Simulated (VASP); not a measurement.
**Au: single point with PBE**

Au, a slab with vacuum:

```
Au
1.0
     2.94010    0.00000    0.00000
    -1.47005    2.54620    0.00000
     0.00000    0.00000   28.00290
Au
6
Cartesian
  0.0000 0.8487 7.9937
  0.0000 2.5462 10.4075
  1.4700 1.6975 12.7984
  0.0000 0.8487 15.2045
  0.0000 2.5462 17.5954
  1.4700 1.6975 20.0092
```

```json
{
  "Program": "VASP 6.6.1",
  "Task": "single point",
  "Functional": "PBE",
  "Potentials or basis": "VASP PAW PBE potentials, release 64 (Au)",
  "Cutoff": "520 eV",
  "k mesh": "13 × 13 × 1",
  "Occupations": "fermi-dirac, width 0.05 eV",
  "Spin": "no spin polarisation"
}
```

- Largest force: 0.006 eV/Å
- Band gap on the k mesh: zero (bands 33 and 34 overlap by 4.87 eV)

Forces in eV/Å, atoms in the order of the input:
```
Au   0.000  0.000  0.006
Au   0.000  0.000  0.001
Au   0.000  0.000  0.000
Au   0.000  0.000  0.000
Au   0.000  0.000 -0.001
Au   0.000  0.000 -0.006
```

Levels at points of the mesh, in eV from the Fermi level:
| k point | band 31 | band 32 | band 33 | band 34 | band 35 | band 36 | band 37 | band 38 |
| --- | --- | --- | --- | --- | --- | --- | --- | --- |
| (0.00, 0.00, 0.00) | -2.39 | -2.02 | -2.02 | -1.90 | -1.90 | -0.58 | 0.17 | 4.13 |

Run time: 110 s on 1 thread of Intel(R) Xeon(R) 6975P-C (Granite Rapids) (shared host), peak memory 0.4 GiB.

Caveat: spin-orbit coupling is left out, which moves the levels of the heavy elements.
